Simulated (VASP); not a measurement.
# BeSe (F-43m) in VASP: notebook

BeSe is run at these levels: r2SCAN; tasks: single point, relaxation of cell and atoms.

All numbers are computed with VASP 6.6.1; they aren't measurements. Logs are shortened: lines on timing, memory, paths and dates and some standing lists are left out, and cuts for length are marked.

### 1 The cell of the first run

The structure is cubic, space group F-43m (No. 216). The conventional cell has a = 5.163 Å, b = 5.163 Å, c = 5.163 Å, α = 90.00°, β = 90.00°, γ = 90.00°. Be (site symmetry -43m) has 4 Se at 2.24 Å within 3.0 Å. Within 3.0 Å of Se (site symmetry -43m) lie 4 Be at 2.24 Å.

### 2 Single point, r2SCAN

POSCAR reads:

```
BeSe
1.0
    0.0000000000      2.5813877121      2.5813877121
    2.5813877121      0.0000000000      2.5813877121
    2.5813877121      2.5813877121      0.0000000000
Be Se
1 1
Direct
    0.0000000000      0.0000000000      0.0000000000
    0.2500000000      0.2500000000      0.2500000000
```

INCAR.step1 reads:

```
SYSTEM = BeSe
ALGO     = Normal         ! electronic algorithm
EDIFF    = 1E-5           ! SCF threshold, eV
ENCUT    = 660            ! plane-wave cutoff, eV
GGA      = PE             ! functional
GGA_COMPAT= .False.      
ISMEAR   = 1              ! smearing method
LASPH    = .True.         ! aspherical terms in the spheres
LCHARG   = .False.        ! write CHGCAR
LREAL    = .False.        ! projectors in reciprocal space
LWAVE    = .True.         ! write WAVECAR
NBANDS   = 11             ! bands
NELM     = 120            ! most SCF steps
PREC     = Accurate       ! precision mode
SIGMA    = 0.01           ! smearing width, eV
```

INCAR.step2 reads:

```
SYSTEM = BeSe
ALGO     = Normal         ! electronic algorithm
EDIFF    = 1E-6           ! SCF threshold, eV
ENCUT    = 660            ! plane-wave cutoff, eV
GGA_COMPAT= .False.      
ISIF     = 2              ! what is computed and relaxed
ISMEAR   = 1              ! smearing method
ISTART   = 1            
LASPH    = .True.         ! aspherical terms in the spheres
LCHARG   = .True.         ! write CHGCAR
LELF     = .True.         ! ELF
LMIXTAU  = .True.       
LREAL    = .False.        ! projectors in reciprocal space
LVHAR    = .True.       
LWAVE    = .False.        ! write WAVECAR
METAGGA  = R2SCAN         ! meta-GGA
NBANDS   = 11             ! bands
NELM     = 120            ! most SCF steps
PREC     = Accurate       ! precision mode
SIGMA    = 0.01           ! smearing width, eV
```

KPOINTS reads:

```
k-points
0
Gamma
  6 6 6
  0 0 0
```

Potentials or basis: VASP PAW PBE potentials, release 64 (Be, Se).

Launch:

```bash
$ cat potpaw_PBE.64/Be/POTCAR potpaw_PBE.64/Se/POTCAR > POTCAR
$ cp INCAR.step1 INCAR
$ mpirun -np 1 vasp_std > vasp.out
$ cp INCAR.step2 INCAR
$ mpirun -np 1 vasp_std > vasp.out
```

OUTCAR:

```text
SYSTEM = BeSe
   EDIFF = 1E-6
   ENCUT = 660
   ISIF = 2
   ISMEAR = 1
   ISTART = 1
   LASPH = .True.
   LREAL = .False.
   METAGGA = R2SCAN
   NELM = 120
   PREC = Accurate

 ion  position               nearest neighbor table
   1  0.000  0.000  0.000-   2 2.24   2 2.24   2 2.24   2 2.24
   2  0.250  0.250  0.250-   1 2.24   1 2.24   1 2.24   1 2.24

  LATTYP: Found a face centered cubic cell.
 ALAT       =     5.1627754242

  Lattice vectors:

 A1 = (   0.0000000000,   2.5813877121,   2.5813877121)
 A2 = (   2.5813877121,   0.0000000000,   2.5813877121)
 A3 = (   2.5813877121,   2.5813877121,   0.0000000000)

Analysis of symmetry for initial positions (statically):
=====================================================================
 Subroutine PRICEL returns:
 Original cell was already a primitive cell.

 Routine SETGRP: Setting up the symmetry group for a
 face centered cubic supercell.

 Subroutine GETGRP returns: Found 24 space group operations
 (whereof 24 operations were pure point group operations)
 out of a pool of 48 trial point group operations.

The static configuration has the point symmetry T_d .

Analysis of symmetry for dynamics (positions and initial velocities):
=====================================================================
 Subroutine PRICEL returns:
 Original cell was already a primitive cell.

 Routine SETGRP: Setting up the symmetry group for a
 face centered cubic supercell.

 Subroutine GETGRP returns: Found 24 space group operations
 (whereof 24 operations were pure point group operations)
 out of a pool of 48 trial point group operations.

The dynamic configuration has the point symmetry T_d .

 Subroutine INISYM returns: Found 24 space group operations
 (whereof 24 operations are pure point group operations),
 and found     1 'primitive' translations

----------------------------------------------------------------------------------------

                                     Primitive cell

  volume of cell :      34.4025

  direct lattice vectors                    reciprocal lattice vectors
     0.000000000  2.581387712  2.581387712    -0.193694267  0.193694267  0.193694267
     2.581387712  0.000000000  2.581387712     0.193694267 -0.193694267  0.193694267
     2.581387712  2.581387712  0.000000000     0.193694267  0.193694267 -0.193694267

  length of vectors
     3.650633512  3.650633512  3.650633512     0.335488311  0.335488311  0.335488311

  position of ions in fractional coordinates (direct lattice)
     0.000000000  0.000000000  0.000000000
     0.250000000  0.250000000  0.250000000

  ion indices of the primitive-cell ions
[... 76 lines left out ...]
   PSTRESS=    0.0 pullay stress
   NELECT =       8.0000    total number of electrons
   NUPDOWN=      -1.0000    fix difference up-down
   EMIN   =  10.00;   EMAX   =-10.00  energy-range for DOS
   EFERMI =   0.00;   METHOD = LEGACY
   ISMEAR =     1;   SIGMA  =   0.01  broadening in eV -4-tet -1-fermi 0-gaus
   EFERMI_NEDOS =   21; number of points for ismear=-14 and -15
   IALGO  =     38    algorithm
   IMIX   =      4    mixing-type and parameters
     AMIX     =   0.40;   BMIX     =  1.00
     AMIX_MAG =   1.60;   BMIX_MAG =  1.00
  volume/ion in A,a.u.               =      17.20       116.08
  Fermi-wavevector in a.u.,A,eV,Ry     =   1.006719  1.902423 13.789275  1.013483
  Thomas-Fermi vector in A             =   2.139479
   LORBIT       =      0    0 simple, 1 ext, 2 COOP (PROOUT), +10 PAW based schemes
   METAGGA = R2SCAN    functional components
   LHFCALC =     F    Hartree Fock is set to
   AEXX    =    0.0000 exact exchange contribution
   IVDW    =     0    specifies the selected vdW correction
   LEPSILON=     F    determine dielectric tensor
   LRPA    =     F    only Hartree local field effects (RPA)
 non-spin polarized calculation
 Methfessel and Paxton  Order N= 1 SIGMA  =   0.01
  energy-cutoff  :      660.00
  volume of cell :       34.40
 maximum number of plane-waves:      1363
 NGX is ok and might be reduce to    32

 number of electron       8.0000000 magnetization

 Free energy of the ion-electron system (eV)
  ---------------------------------------------------
  ext. energy  EPLUGINS =         0.00000000
  ---------------------------------------------------
  free energy    TOTEN  =       -20.52662099 eV

  energy without entropy =      -20.52662904  energy(sigma->0) =      -20.52662367

 E-fermi :   3.0202     XC(G=0):  -9.8067

 val. band max:        3.0118225660   @ k =   0.0000   0.0000   0.0000
 cond. band min:       6.1354149650   @ k =   0.5000   0.5000   0.0000
 fundamental gap:      3.1235923990
 Fermi energy:         3.0202407558

 k-point     1 :       0.0000    0.0000    0.0000
  band No.  band energies     occupation
      1     -11.2472      2.00000
      2       3.0118      2.00006
      3       3.0118      1.99997
      4       3.0118      1.99997
      5       8.0508      0.00000
      6       8.6050      0.00000
      7       8.6050      0.00000
      8       8.6050      0.00000
      9      15.9323      0.00000
     10      16.1263      0.00000
     11      16.1263      0.00000
[... 197 lines left out ...]
 k-point    16 :      -0.3333    0.5000    0.1667
  band No.  band energies     occupation
      1      -9.3536      2.00000
      2      -1.7658      2.00000
      3      -0.4437      2.00000
      4      -0.1453      2.00000
      5       8.1375      0.00000
      6       9.4886      0.00000
      7      12.7055      0.00000
      8      13.3573      0.00000
      9      17.4558      0.00000
     10      17.5162      0.00000
     11      19.9100      0.00000

------------------------ aborting loop because EDIFF is reached ----------------------------------------

  FORCE on cell =-STRESS in cart. coord.  units (eV):
  Direction    XX          YY          ZZ          XY          YZ          ZX
  --------------------------------------------------------------------------------------
  -------------------------------------------------------------------------------------
  Total        0.0569671      0.0569671      0.0569671      0.0000000      0.0000000     -0.0000000
  in kB        2.6530465      2.6530465      2.6530465      0.0000000      0.0000000     -0.0000000
  external PRESSURE =       2.6530465 kB  Pullay stress =       0.0000000 kB

 VOLUME and BASIS-vectors are now :
 -----------------------------------------------------------------------------
  energy-cutoff  :      660.00
  volume of cell :       34.40
      direct lattice vectors                 reciprocal lattice vectors
     0.000000000  2.581387712  2.581387712    -0.193694267  0.193694267  0.193694267
     2.581387712  0.000000000  2.581387712     0.193694267 -0.193694267  0.193694267
     2.581387712  2.581387712  0.000000000     0.193694267  0.193694267 -0.193694267

 POSITION                                       TOTAL-FORCE (eV/Angst)
 -----------------------------------------------------------------------------------
      0.00000      0.00000      0.00000         0.000000      0.000000      0.000000
      1.29069      1.29069      1.29069        -0.000000     -0.000000     -0.000000
 -----------------------------------------------------------------------------------
    total drift:                                0.000000      0.000000      0.000000

  FREE ENERGIE OF THE ION-ELECTRON SYSTEM (eV)
  ---------------------------------------------------
  free  energy   TOTEN  =       -20.5266209873 eV

  energy  without entropy=      -20.5266290399  energy(sigma->0) =      -20.52662367
```

Wall time 62 s (1 thread of Intel Xeon 8259CL, shared host); peak memory 0.18 GiB.

Results:

- Free energy: -20.5266 eV
- Pressure: 0.3 GPa
- Band gap on the k mesh: 3.12 eV (least direct gap 5.04 eV)

Caveat: the PAW data sets were made with another functional, which shifts forces and pressure a little. A k mesh can miss the band edges.

(Part 1 of 2 ends here.)
